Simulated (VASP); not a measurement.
# WS2 (P6_3/mmc) in VASP: notebook, part 4 of 4

VASP 6.6.1. The steps go on from the part before.

### 6 Single point, LDA, non-collinear spin, zero start, spin-orbit coupling

Input file INCAR:

```
PREC = Accurate
ENCUT = 520
EDIFF = 1E-6
ISMEAR = -1
SIGMA = 0.05
LREAL = False
LASPH = True
NELM = 150
ALGO = Normal
ISIF = 2
LWAVE = False
LCHARG = False
LNONCOLLINEAR = True
MAGMOM = 0 0 0 0 0 0 0 0 0 0 0 0 0 0 0 0 0 0
LORBIT = 11
LSORBIT = True
GGA_COMPAT = False
LORBMOM = True
LMAXMIX = 4
GGA = CA
NBANDS = 68
```

Input file KPOINTS:

```
regular mesh
0
Gamma
  7 7 3
```

Input file POSCAR:

```
WS2
1.0
    3.1800000000      0.0000000000      0.0000000000
   -1.5900000000      2.7539607840      0.0000000000
    0.0000000000      0.0000000000     12.5000000000
W S
2 4
Direct
    0.6666666667      0.3333333333      0.7500000000
    0.3333333333      0.6666666667      0.2500000000
    0.6666666667      0.3333333333      0.3750000000
    0.3333333333      0.6666666667      0.8750000000
    0.6666666667      0.3333333333      0.1250000000
    0.3333333333      0.6666666667      0.6250000000
```

Potentials or basis: VASP PAW LDA potentials, release 64 (W_sv, S).

Command:

```sh
$ cat potpaw_LDA.64/W_sv/POTCAR potpaw_LDA.64/S/POTCAR > POTCAR
$ mpirun -np 1 vasp_ncl > vasp.out
```

OUTCAR:

```text
PREC = Accurate
   ENCUT = 520
   EDIFF = 1E-6
   ISMEAR = -1
   LREAL = False
   LASPH = True
   NELM = 150
   ISIF = 2
   LNONCOLLINEAR = True
   LORBIT = 11
   LSORBIT = True
   GGA = CA

 ion  position               nearest neighbor table
   1  0.667  0.333  0.750-   4 2.41   6 2.41   4 2.41   6 2.41   4 2.41   6 2.41
   2  0.333  0.667  0.250-   3 2.41   5 2.41   3 2.41   5 2.41   3 2.41   5 2.41
   3  0.667  0.333  0.375-   2 2.41   2 2.41   2 2.41
   4  0.333  0.667  0.875-   1 2.41   1 2.41   1 2.41
   5  0.667  0.333  0.125-   2 2.41   2 2.41   2 2.41
   6  0.333  0.667  0.625-   1 2.41   1 2.41   1 2.41

  LATTYP: Found a hexagonal cell.
 ALAT       =     3.1800000000
 C/A-ratio  =     3.9308176101

  Lattice vectors:

 A1 = (   3.1800000000,   0.0000000000,   0.0000000000)
 A2 = (  -1.5900000000,   2.7539607840,   0.0000000000)
 A3 = (   0.0000000000,   0.0000000000,  12.5000000000)

Analysis of symmetry for initial positions (statically):
=====================================================================
 Subroutine PRICEL returns:
 Original cell was already a primitive cell.

 Routine SETGRP: Setting up the symmetry group for a
 hexagonal supercell.

 Subroutine GETGRP returns: Found 24 space group operations
 (whereof 12 operations were pure point group operations)
 out of a pool of 24 trial point group operations.

The static configuration has the point symmetry D_3d.
 The point group associated with its full space group is D_6h.

Analysis of symmetry for dynamics (positions and initial velocities):
=====================================================================
 Subroutine PRICEL returns:
 Original cell was already a primitive cell.

 Routine SETGRP: Setting up the symmetry group for a
 hexagonal supercell.

 Subroutine GETGRP returns: Found 24 space group operations
 (whereof 12 operations were pure point group operations)
 out of a pool of 24 trial point group operations.

The dynamic configuration has the point symmetry D_3d.
 The point group associated with its full space group is D_6h.

Analysis of structural, dynamic, and magnetic symmetry:
=====================================================================
 Subroutine PRICEL returns:
 Original cell was already a primitive cell.

 Routine SETGRP: Setting up the symmetry group for a
 hexagonal supercell.

 Subroutine GETGRP returns: Found 24 space group operations
 (whereof 12 operations were pure point group operations)
 out of a pool of 24 trial point group operations.

The overall configuration has the point symmetry D_3d.
 The point group associated with its full space group is D_6h.

 Subroutine INISYM returns: Found 24 space group operations
 (whereof 12 operations are pure point group operations),
 and found     1 'primitive' translations

----------------------------------------------------------------------------------------
[... 1235 lines left out ...]
 VOLUME and BASIS-vectors are now :
 -----------------------------------------------------------------------------
  energy-cutoff  :      520.00
  volume of cell :      109.47
      direct lattice vectors                 reciprocal lattice vectors
     3.180000000  0.000000000  0.000000000     0.314465409  0.181556688  0.000000000
    -1.590000000  2.753960784  0.000000000     0.000000000  0.363113377  0.000000000
     0.000000000  0.000000000 12.500000000     0.000000000  0.000000000  0.080000000

 POSITION                                       TOTAL-FORCE (eV/Angst)
 -----------------------------------------------------------------------------------
      1.59000      0.91799      9.37500        -0.000000     -0.000000     -0.000000
     -0.00000      1.83597      3.12500         0.000000     -0.000000     -0.000000
      1.59000      0.91799      4.68750         0.000000     -0.000000     -0.287463
     -0.00000      1.83597     10.93750        -0.000000     -0.000000     -0.287463
      1.59000      0.91799      1.56250         0.000000      0.000000      0.287463
     -0.00000      1.83597      7.81250        -0.000000      0.000000      0.287463
 -----------------------------------------------------------------------------------
    total drift:                               -0.000000     -0.000000     -0.000000

  FREE ENERGIE OF THE ION-ELECTRON SYSTEM (eV)
  ---------------------------------------------------
  free  energy   TOTEN  =       -53.9961754116 eV

  energy  without entropy=      -53.9961739558  energy(sigma->0) =      -53.99617468

 orbital moment (x)

 # of ion     p       d       tot
 ----------------------------------------
  1        -0.000  -0.000  -0.000
  2        -0.000  -0.000  -0.000
  3        -0.000   0.000  -0.000
  4         0.000   0.000   0.000
  5         0.000   0.000   0.000
  6        -0.000   0.000  -0.000
 ----------------------------------------
           -0.000  -0.000  -0.000

 orbital moment (y)

 # of ion     p       d       tot
 ----------------------------------------
  1        -0.000   0.000   0.000
  2        -0.000   0.000   0.000
  3        -0.000   0.000  -0.000
  4        -0.000   0.000  -0.000
  5        -0.000   0.000  -0.000
  6         0.000   0.000   0.000
 ----------------------------------------
           -0.000   0.000  -0.000

 orbital moment (z)

 # of ion     p       d       tot
 ----------------------------------------
  1         0.000   0.000   0.000
  2         0.000   0.000   0.000
  3         0.000   0.000   0.000
  4         0.000   0.000   0.000
  5         0.000   0.000   0.000
  6         0.000   0.000   0.000
 ----------------------------------------
            0.000   0.000   0.000

 Spin-Orbit-Coupling matrix elements

 Ion:    1  E_soc:     -1.5188026
 l=   1
     0.0000000    -0.2251110    -0.2260548
    -0.2251110     0.0000000    -0.2251110
    -0.2260548    -0.2251110     0.0000000
 l=   2
     0.0000000    -0.0052878     0.0000000    -0.0052878    -0.0231850
    -0.0052878     0.0000000    -0.0171400    -0.0045083    -0.0052878
     0.0000000    -0.0171400     0.0000000    -0.0171400     0.0000000
    -0.0052878    -0.0045083    -0.0171400     0.0000000    -0.0052878
    -0.0231850    -0.0052878     0.0000000    -0.0052878     0.0000000
 l=   3
     0.0000000     0.0000000     0.0000000     0.0000000     0.0000000     0.0000000     0.0000000
     0.0000000     0.0000000     0.0000000     0.0000000     0.0000000     0.0000000     0.0000000
     0.0000000     0.0000000     0.0000000     0.0000000     0.0000000     0.0000000     0.0000000
     0.0000000     0.0000000     0.0000000     0.0000000     0.0000000     0.0000000     0.0000000
[... 89 lines left out ...]
 l=   2
     0.0000000     0.0000000     0.0000000     0.0000000     0.0000000
     0.0000000     0.0000000     0.0000000     0.0000000     0.0000000
     0.0000000     0.0000000     0.0000000     0.0000000     0.0000000
     0.0000000     0.0000000     0.0000000     0.0000000     0.0000000
     0.0000000     0.0000000     0.0000000     0.0000000     0.0000000
 l=   3
     0.0000000     0.0000000     0.0000000     0.0000000     0.0000000     0.0000000     0.0000000
     0.0000000     0.0000000     0.0000000     0.0000000     0.0000000     0.0000000     0.0000000
     0.0000000     0.0000000     0.0000000     0.0000000     0.0000000     0.0000000     0.0000000
     0.0000000     0.0000000     0.0000000     0.0000000     0.0000000     0.0000000     0.0000000
     0.0000000     0.0000000     0.0000000     0.0000000     0.0000000     0.0000000     0.0000000
     0.0000000     0.0000000     0.0000000     0.0000000     0.0000000     0.0000000     0.0000000
     0.0000000     0.0000000     0.0000000     0.0000000     0.0000000     0.0000000     0.0000000

 total charge

# of ion       s       p       d       tot
------------------------------------------
    1        2.323   6.327   3.424  12.074
    2        2.323   6.327   3.424  12.074
    3        1.357   2.347   0.000   3.704
    4        1.357   2.347   0.000   3.704
    5        1.357   2.347   0.000   3.704
    6        1.357   2.347   0.000   3.704
--------------------------------------------------
tot         10.074  22.042   6.848  38.964

 magnetization (x)

# of ion       s       p       d       tot
------------------------------------------
    1       -0.000   0.000   0.000  -0.000
    2       -0.000  -0.000   0.000  -0.000
    3       -0.000   0.000   0.000  -0.000
    4        0.000   0.000   0.000   0.000
    5        0.000   0.000   0.000   0.000
    6       -0.000   0.000   0.000  -0.000
--------------------------------------------------
tot         -0.000   0.000   0.000  -0.000

 magnetization (y)

# of ion       s       p       d       tot
------------------------------------------
    1        0.000   0.000   0.000   0.000
    2        0.000   0.000   0.000   0.000
    3        0.000   0.000   0.000   0.000
    4        0.000   0.000   0.000   0.000
    5       -0.000   0.000   0.000  -0.000
    6        0.000   0.000   0.000   0.000
--------------------------------------------------
tot         -0.000   0.000   0.000  -0.000

 magnetization (z)

# of ion       s       p       d       tot
------------------------------------------
    1        0.000   0.000   0.000   0.000
    2        0.000   0.000   0.000   0.000
    3        0.000   0.000   0.000   0.000
    4        0.000   0.000   0.000   0.000
    5        0.000   0.000   0.000   0.000
    6        0.000   0.000   0.000   0.000
--------------------------------------------------
tot          0.000   0.000   0.000   0.000
```

It took 2.5 min on 1 thread of AMD EPYC 9R45 (Zen 5), shared host; peak memory 0.39 GiB.

Results:

```
Free energy                                           : -53.9962 eV
Pressure                                              : -5.0 GPa
Largest force                                         : 0.287 eV/Å
Net moment                                            : 0.00 μB per cell
Valence electrons inside the program's atomic spheres : W 12.07; S 3.70
```

Forces on the atoms (eV/Å):
```
W    0.000  0.000  0.000
W    0.000  0.000  0.000
S    0.000  0.000 -0.287
S    0.000  0.000 -0.287
S    0.000  0.000  0.287
S    0.000  0.000  0.287
```

Moments on the atoms (μB; x, y, z):
```
W   0.00 0.00 0.00
W   0.00 0.00 0.00
S   0.00 0.00 0.00
S   0.00 0.00 0.00
S   0.00 0.00 0.00
S   0.00 0.00 0.00
```

Caveat: the cell stands under tension.

### 7 The runs side by side

```csv
task,level,potentials or basis,spin,cell,k mesh,cutoff (eV),smearing,dipole correction,tolerance level,purpose,passes,gap on the mesh (eV),pressure (GPa),relaxed volume (Å³/atom),largest force (eV/Å)
single point,PBE,"VASP PAW PBE potentials, release 64 (W_sv, S)",off,"a = 3.180, b = 3.180, c = 12.500 Å, angles 90.0, 90.0, 120.0°, 6 atoms",4 × 4 × 1,520,fermi-dirac 0.05 eV,no,-,-,-,1.40,2.0,-,0.06
single point,r2SCAN,"VASP PAW PBE potentials, release 64 (W_sv, S)",off,"a = 3.180, b = 3.180, c = 12.500 Å, angles 90.0, 90.0, 120.0°, 6 atoms",10 × 10 × 3,520,fermi-dirac 0.05 eV,no,-,-,-,1.24,0.4,-,0.09
relaxation of cell and atoms,PBE,"VASP PAW PBE potentials, release 64 (W_sv, S)",off,"relaxed from a = 3.211, b = 3.211, c = 12.624 Å, angles 90.0, 90.0, 120.0°, 6 atoms",10 × 10 × 3,690,gaussian 0.03 eV,-,tight,cell,3,1.71,0.0,21.22,-
relaxation of cell and atoms,PBEsol,"VASP PAW PBE potentials, release 64 (W_sv, S)",off,"relaxed from a = 3.180, b = 3.180, c = 12.500 Å, angles 90.0, 90.0, 120.0°, 6 atoms",10 × 10 × 3,600,fermi-dirac 0.05 eV,no,-,-,-,1.19,0.0,18.14,-
single point,LDA,"VASP PAW LDA potentials, release 64 (W_sv, S)","non-collinear, zero start, SOC","a = 3.180, b = 3.180, c = 12.500 Å, angles 90.0, 90.0, 120.0°, 6 atoms",7 × 7 × 3,520,fermi-dirac 0.05 eV,no,-,-,-,-,-5.0,-,0.29
```

Caveats: some runs use coarse meshes; spin-orbit coupling is left out, which moves the levels of the heavy elements (at least some runs); this functional lacks dispersion, which binds layers or chains, so the pressure and a relaxed spacing across them are unreliable (at least some runs); the PAW data sets were made with another functional, which shifts forces and pressure a little (at least some runs); the cell stands under tension (at least some runs).

Total energies depend on the potentials used, so only differences within one code and one set of settings carry meaning.
